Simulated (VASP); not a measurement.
# Cd (Fm-3m) in VASP: notebook

Cd is run at these levels: PBE; tasks: single point.

Everything below comes from runs of VASP 6.6.1. Logs are shortened: lines on timing, memory, paths and dates and some standing lists are left out, and cuts for length are marked.

## (1) The cell of the first run

Symmetry: Fm-3m, No. 225, cubic system. The conventional cell has a = 4.413 Å, b = 4.413 Å, c = 4.413 Å, α = 90.00°, β = 90.00°, γ = 90.00°. Cd (site symmetry m-3m) has 12 Cd at 3.12 Å within 4.1 Å.

This isn't the form of Cd at room conditions, which is hcp.

## (2) Single point, PBE

The input, INCAR:

```
ALGO = Normal
EDIFF = 1E-6
ENCUT = 520
GGA = PE
ISIF = 2
ISMEAR = -1
LASPH = True
LCHARG = True
LELF = True
LREAL = False
LVHAR = True
LWAVE = False
NBANDS = 12
NELM = 80
PREC = Accurate
SIGMA = 0.06122561905347299
```

The input, KPOINTS:

```
k-points
0
Gamma
  42 42 42
```

The input, POSCAR:

```
Cd
1.0
    0.0000000000      2.2063168019      2.2063168019
    2.2063168019      0.0000000000      2.2063168019
    2.2063168019      2.2063168019      0.0000000000
Cd
1
Direct
    0.0000000000      0.0000000000      0.0000000000
```

Potentials or basis: VASP PAW PBE potentials, release 64 (Cd).

On the command line:

```console
$ cat potpaw_PBE.64/Cd/POTCAR > POTCAR
$ mpirun -np 1 vasp_std > vasp.out
```

OUTCAR:

```text
EDIFF = 1E-6
   ENCUT = 520
   GGA = PE
   ISIF = 2
   ISMEAR = -1
   LASPH = True
   LREAL = False
   NELM = 80
   PREC = Accurate

 ion  position               nearest neighbor table
   1  0.000  0.000  0.000-

  LATTYP: Found a face centered cubic cell.
 ALAT       =     4.4126336038

  Lattice vectors:

 A1 = (   0.0000000000,   2.2063168019,   2.2063168019)
 A2 = (   2.2063168019,   0.0000000000,   2.2063168019)
 A3 = (   2.2063168019,   2.2063168019,   0.0000000000)

Analysis of symmetry for initial positions (statically):
=====================================================================
 Subroutine PRICEL returns:
 Original cell was already a primitive cell.

 Routine SETGRP: Setting up the symmetry group for a
 face centered cubic supercell.

 Subroutine GETGRP returns: Found 48 space group operations
 (whereof 48 operations were pure point group operations)
 out of a pool of 48 trial point group operations.

The static configuration has the point symmetry O_h .

Analysis of symmetry for dynamics (positions and initial velocities):
=====================================================================
 Subroutine PRICEL returns:
 Original cell was already a primitive cell.

 Routine SETGRP: Setting up the symmetry group for a
 face centered cubic supercell.

 Subroutine GETGRP returns: Found 48 space group operations
 (whereof 48 operations were pure point group operations)
 out of a pool of 48 trial point group operations.

The dynamic configuration has the point symmetry O_h .

 Subroutine INISYM returns: Found 48 space group operations
 (whereof 48 operations are pure point group operations),
 and found     1 'primitive' translations

----------------------------------------------------------------------------------------

                                     Primitive cell

  volume of cell :      21.4800

  direct lattice vectors                    reciprocal lattice vectors
     0.000000000  2.206316802  2.206316802    -0.226622033  0.226622033  0.226622033
     2.206316802  0.000000000  2.206316802     0.226622033 -0.226622033  0.226622033
     2.206316802  2.206316802  0.000000000     0.226622033  0.226622033 -0.226622033

  length of vectors
     3.120203144  3.120203144  3.120203144     0.392520876  0.392520876  0.392520876

  position of ions in fractional coordinates (direct lattice)
     0.000000000  0.000000000  0.000000000

  ion indices of the primitive-cell ions
   primitive index   ion index
                 1           1

----------------------------------------------------------------------------------------

 KPOINTS: k-points

Automatic generation of k-mesh.
 Grid dimensions read from file:
 generate k-points for:   42   42   42

 Generating k-lattice:

  Cartesian coordinates                     Fractional coordinates (reciprocal lattice)
    -0.005395763  0.005395763  0.005395763     0.023809524  0.000000000  0.000000000
     0.005395763 -0.005395763  0.005395763     0.000000000  0.023809524  0.000000000
     0.005395763  0.005395763 -0.005395763     0.000000000  0.000000000  0.023809524

  Length of vectors
     0.009345735  0.009345735  0.009345735

  Shift w.r.t. Gamma in fractional coordinates (k-lattice)
     0.000000000  0.000000000  0.000000000

 Subroutine IBZKPT returns following result:
 ===========================================

 Found   1903 irreducible k-points:

 Following reciprocal coordinates:
            Coordinates               Weight
  0.000000  0.000000  0.000000      1.000000
  0.023810  0.000000  0.000000      8.000000
  0.047619  0.000000  0.000000      8.000000
  0.071429  0.000000  0.000000      8.000000
  0.095238  0.000000  0.000000      8.000000
  0.119048  0.000000  0.000000      8.000000
[... 16 lines left out ...]
  0.023810  0.023810  0.000000      6.000000
  0.047619  0.023810  0.000000     24.000000
 [... further k-points ...]
   k-points           NKPTS =   1903   k-points in BZ     NKDIM =   1903   number of bands    NBANDS=     12
   number of dos      NEDOS =    301   number of ions     NIONS =      1
   total plane-waves  NPLWV =  13824
   dimension x,y,z NGX =    24 NGY =   24 NGZ =   24
   dimension x,y,z NGXF=    48 NGYF=   48 NGZF=   48
   ions per type =               1
   NGX,Y,Z   is equivalent  to a cutoff of  12.79, 12.79, 12.79 a.u.
   NGXF,Y,Z  is equivalent  to a cutoff of  25.57, 25.57, 25.57 a.u.
 SYSTEM =  unknown system
   PREC   = accura    normal or accurate (medium, high low for compatibility)
   ISTART =      0    job   : 0-new  1-cont  2-samecut
   ICHARG =      2    charge: 1-file 2-atom 10-const
   ISPIN  =      1    spin polarized calculation?
   LNONCOLLINEAR =      F non collinear calculations
   LSORBIT =      F    spin-orbit coupling
   LASPH  =      T    aspherical Exc in radial PAW
   ENCUT  =  520.0 eV  38.22 Ry    6.18 a.u.   5.80  5.80  5.80*2*pi/ulx,y,z
   NELM   =     80;   NELMIN=  2; NELMDL= -5     # of ELM steps
   EDIFF  = 0.1E-05   stopping-criterion for ELM
   LREAL  =      F    real-space projection
   EDIFFG = 0.1E-04   stopping-criterion for IOM
   NSW    =      0    number of steps for IOM
   IBRION =     -1    ionic relax: 0-MD 1-quasi-New 2-CG
   NFREE  =      0    steps in history (QN), initial steepest desc. (CG)
   ISIF   =      2    stress and relaxation
   ISYM   =      2    0-nonsym 1-usesym 2-fastsym
   POTIM  = 0.5000    time-step for ionic-motion
   TEBEG  =    0.0;   TEEND  =   0.0 temperature during run
   PSTRESS=    0.0 pullay stress
   NELECT =      12.0000    total number of electrons
   NUPDOWN=      -1.0000    fix difference up-down
   EMIN   =  10.00;   EMAX   =-10.00  energy-range for DOS
   EFERMI =   0.00;   METHOD = LEGACY
   ISMEAR =    -1;   SIGMA  =   0.06  broadening in eV -4-tet -1-fermi 0-gaus
   EFERMI_NEDOS =   21; number of points for ismear=-14 and -15
   IALGO  =     38    algorithm
   IMIX   =      4    mixing-type and parameters
     AMIX     =   0.40;   BMIX     =  1.00
     AMIX_MAG =   1.60;   BMIX_MAG =  1.00
  volume/ion in A,a.u.               =      21.48       144.95
  Fermi-wavevector in a.u.,A,eV,Ry     =   1.348313  2.547942 24.734682  1.817948
  Thomas-Fermi vector in A             =   2.475992
   LORBIT       =      0    0 simple, 1 ext, 2 COOP (PROOUT), +10 PAW based schemes
   GGA     = PE    functional components
[... 5 lines left out ...]
 non-spin polarized calculation
  energy-cutoff  :      520.00
  volume of cell :       21.48
 maximum number of plane-waves:       592
   NGX = 11   NGY = 11   NGZ = 11

 number of electron      12.0000006 magnetization

 Free energy of the ion-electron system (eV)
  ---------------------------------------------------
  ext. energy  EPLUGINS =         0.00000000
  ---------------------------------------------------
  free energy    TOTEN  =        -0.72756181 eV

  energy without entropy =       -0.72305548  energy(sigma->0) =       -0.72530865

 E-fermi :   2.9416     XC(G=0): -11.0720

 val. band max:        2.9399495865   @ k =  -0.3333   0.3571   0.0714
 cond. band min:       2.9465600234   @ k =  -0.4048   0.0952   0.0238
 fundamental gap:      0.0066104369
 Fermi energy:         2.9415724616

 k-point     1 :       0.0000    0.0000    0.0000
  band No.  band energies     occupation
      1      -6.2272      2.00000
      2      -6.2272      2.00000
      3      -6.2272      2.00000
      4      -5.9531      2.00000
      5      -5.7578      2.00000
      6      -5.7578      2.00000
      7      16.9093      0.00000
      8      18.0704      0.00000
      9      18.0704      0.00000
     10      18.0704      0.00000
     11      21.4652      0.00000
     12      21.4652      0.00000

 k-point     2 :       0.0238    0.0000    0.0000
  band No.  band energies     occupation
      1      -6.2286      2.00000
      2      -6.2246      2.00000
      3      -6.2246      2.00000
      4      -5.9383      2.00000
      5      -5.7585      2.00000
      6      -5.7585      2.00000
      7      16.8695      0.00000
      8      17.8467      0.00000
      9      18.0448      0.00000
     10      18.0448      0.00000
     11      21.5080      0.00000
     12      21.5080      0.00000

 k-point     3 :       0.0476    0.0000    0.0000
  band No.  band energies     occupation
      1      -6.2339      2.00000
      2      -6.2171      2.00000
      3      -6.2171      2.00000
      4      -5.8929      2.00000
      5      -5.7604      2.00000
      6      -5.7604      2.00000
      7      16.6442      0.00000
      8      17.4340      0.00000
      9      17.9718      0.00000
     10      17.9718      0.00000
     11      21.6316      0.00000
     12      21.6317      0.00000

 k-point     4 :       0.0714    0.0000    0.0000
  band No.  band energies     occupation
      1      -6.2449      2.00000
      2      -6.2052      2.00000
      3      -6.2052      2.00000
      4      -5.8147      2.00000
      5      -5.7631      2.00000
      6      -5.7631      2.00000
      7      16.0291      0.00000
      8      17.2402      0.00000
      9      17.8606      0.00000
     10      17.8606      0.00000
     11      21.8237      0.00000
     12      21.8241      0.00000

 k-point     5 :       0.0952    0.0000    0.0000
  band No.  band energies     occupation
      1      -6.2623      2.00000
      2      -6.1898      2.00000
      3      -6.1898      2.00000
      4      -5.7656      2.00000
      5      -5.7656      2.00000
      6      -5.7028      2.00000
      7      15.1970      0.00000
      8      17.1907      0.00000
      9      17.7222      0.00000
     10      17.7222      0.00000
     11      21.8711      0.00000
     12      22.0655      0.00000

 k-point     6 :       0.1190    0.0000    0.0000
  band No.  band energies     occupation
      1      -6.2859      2.00000
      2      -6.1724      2.00000
      3      -6.1724      2.00000
      4      -5.7669      2.00000
      5      -5.7669      2.00000
      6      -5.5571      2.00000
      7      14.2981      0.00000
      8      17.1732      0.00000
      9      17.5664      0.00000
     10      17.5664      0.00000
     11      21.7376      0.00000
     12      22.3245      0.00000

 k-point     7 :       0.1429    0.0000    0.0000
  band No.  band energies     occupation
      1      -6.3148      2.00000
      2      -6.1549      2.00000
      3      -6.1549      2.00000
      4      -5.7652      2.00000
      5      -5.7652      2.00000
      6      -5.3778      2.00000
      7      13.3777      0.00000
      8      17.1569      0.00000
      9      17.4009      0.00000
     10      17.4009      0.00000
     11      21.5949      0.00000
     12      22.5175      0.00000

 k-point     8 :       0.1667    0.0000    0.0000
  band No.  band energies     occupation
      1      -6.3479      2.00000
      2      -6.1394      2.00000
      3      -6.1394      2.00000
      4      -5.7586      2.00000
      5      -5.7586      2.00000
      6      -5.1654      2.00000
      7      12.4531      0.00000
      8      17.1294      0.00000
      9      17.2310      0.00000
     10      17.2310      0.00000
     11      21.4635      0.00000
     12      22.4722      0.00000
[... 166 lines left out ...]
 k-point    20 :       0.4524    0.0000    0.0000
  band No.  band energies     occupation
      1      -6.7338      2.00000
      2      -6.2173      2.00000
      3      -6.2173      2.00000
      4      -5.3887      2.00000
      5      -5.3887      2.00000
      6      -0.2425      2.00000
      7       2.5764      1.99488
      8      15.6920      0.00000
      9      15.6920      0.00000
     10      16.0521      0.00000
     11      19.5816      0.00000
     12      19.5816      0.00000

 k-point    21 :       0.4762    0.0000    0.0000
  band No.  band energies     occupation
      1      -6.7424      2.00000
      2      -6.2215      2.00000
      3      -6.2215      2.00000
      4      -5.3771      2.00000
      5      -5.3771      2.00000
      6       0.2787      2.00000
      7       1.9755      2.00000
      8      15.6592      0.00000
      9      15.6592      0.00000
     10      16.0201      0.00000
     11      19.5339      0.00000
     12      19.5339      0.00000

 k-point    22 :       0.5000    0.0000    0.0000
  band No.  band energies     occupation
      1      -6.7452      2.00000
      2      -6.2230      2.00000
      3      -6.2230      2.00000
      4      -5.3731      2.00000
      5      -5.3731      2.00000
      6       0.5689      2.00000
      7       1.6588      2.00000
      8      15.6482      0.00000
      9      15.6482      0.00000
     10      16.0093      0.00000
     11      19.5180      0.00000
     12      19.5180      0.00000

 k-point    23 :       0.0238    0.0238    0.0000
  band No.  band energies     occupation
      1      -6.2310      2.00000
      2      -6.2227      2.00000
      3      -6.2227      2.00000
      4      -5.9338      2.00000
      5      -5.7613      2.00000
      6      -5.7558      2.00000
      7      16.8656      0.00000
      8      17.9183      0.00000
      9      17.9183      0.00000
     10      17.9891      0.00000
     11      21.5466      0.00000
     12      21.6157      0.00000

 k-point    24 :       0.0476    0.0238    0.0000
  band No.  band energies     occupation
      1      -6.2355      2.00000
      2      -6.2170      2.00000
      3      -6.2157      2.00000
      4      -5.9002      2.00000
      5      -5.7646      2.00000
      6      -5.7544      2.00000
      7      16.7448      0.00000
      8      17.5184      0.00000
      9      17.7581      0.00000
     10      18.0360      0.00000
     11      21.5558      0.00000
     12      21.7908      0.00000

 [... further k-points ...]

------------------------ aborting loop because EDIFF is reached ----------------------------------------

  FORCE on cell =-STRESS in cart. coord.  units (eV):
  Direction    XX          YY          ZZ          XY          YZ          ZX
  --------------------------------------------------------------------------------------
  -------------------------------------------------------------------------------------
  Total        0.4530795      0.4530795      0.4530795     -0.0000000      0.0000000     -0.0000000
  in kB       33.7949187     33.7949187     33.7949187     -0.0000000      0.0000000     -0.0000000
  external PRESSURE =      33.7949187 kB  Pullay stress =       0.0000000 kB

 VOLUME and BASIS-vectors are now :
 -----------------------------------------------------------------------------
  energy-cutoff  :      520.00
  volume of cell :       21.48
      direct lattice vectors                 reciprocal lattice vectors
     0.000000000  2.206316802  2.206316802    -0.226622033  0.226622033  0.226622033
     2.206316802  0.000000000  2.206316802     0.226622033 -0.226622033  0.226622033
     2.206316802  2.206316802  0.000000000     0.226622033  0.226622033 -0.226622033

 POSITION                                       TOTAL-FORCE (eV/Angst)
 -----------------------------------------------------------------------------------
      0.00000      0.00000      0.00000         0.000000      0.000000      0.000000
 -----------------------------------------------------------------------------------
    total drift:                               -0.000000      0.000000      0.000000

  FREE ENERGIE OF THE ION-ELECTRON SYSTEM (eV)
  ---------------------------------------------------
  free  energy   TOTEN  =        -0.7275618142 eV

  energy  without entropy=       -0.7230554843  energy(sigma->0) =       -0.72530865
```

Run time: 93 s. Hardware: 1 thread of Intel Xeon 6975P-C (Granite Rapids), shared host; peak memory 0.54 GiB.

Results:

| Quantity | Value |
| --- | --- |
| Free energy | -0.7276 eV |
| Pressure | 3.4 GPa |
| Band gap on the k mesh | zero (bands 6 and 7 overlap by 3.15 eV) |

Levels at points of the mesh, in eV from the Fermi level:
```tsv
k point	band 4	band 5	band 6	band 7	band 8	band 9
(0.00, 0.00, 0.00)	-8.89	-8.70	-8.70	13.97	15.13	15.13
(0.50, 0.00, 0.00)	-8.31	-8.31	-2.37	-1.28	12.71	12.71
(0.50, 0.50, 0.00)	-8.22	-8.22	-0.83	1.46	6.86	6.86
```

Caveat: the cell stands under pressure.

## (3) Single point, PBE

This run uses another cell than the first one, of 21.94 Å³/atom.

The input, INCAR:

```
PREC = Accurate
ENCUT = 520
EDIFF = 1E-6
ISMEAR = -1
SIGMA = 0.06122561905347299
LREAL = False
LASPH = True
NELM = 60
ALGO = Normal
ISIF = 2
LWAVE = False
LCHARG = False
GGA = PE
NBANDS = 12
```

The input, KPOINTS:

```
regular mesh
0
Gamma
  42 42 42
```

The input, POSCAR:

```
Cd
1.0
    0.0000000000      2.2218547561      2.2218547561
    2.2218547561      0.0000000000      2.2218547561
    2.2218547561      2.2218547561      0.0000000000
Cd
1
Direct
    0.0000000000      0.0000000000      0.0000000000
```

Potentials or basis: VASP PAW PBE potentials, release 64 (Cd).

On the command line:

```console
$ cat potpaw_PBE.64/Cd/POTCAR > POTCAR
$ mpirun -np 1 vasp_std > vasp.out
```

Wall time 97 s (1 thread of Intel Xeon 6975P-C (Granite Rapids), shared host); peak memory 0.55 GiB.

The run converged. Its results:

```yaml
Free_energy: -0.7355 eV
Pressure: 2.2 GPa
Band_gap_on_the_k_mesh: zero (bands 6 and 7 overlap by 3.17 eV)
```

Levels at points of the mesh, in eV from the Fermi level:
```
           k point  band 4  band 5  band 6  band 7  band 8  band 9
(0.00, 0.00, 0.00)   -8.73   -8.66   -8.66   13.90   14.92   14.92
(0.50, 0.00, 0.00)   -8.29   -8.29   -2.28   -1.31   12.52   12.52
(0.50, 0.50, 0.00)   -8.19   -8.19   -0.77    1.39    6.79    6.79
```
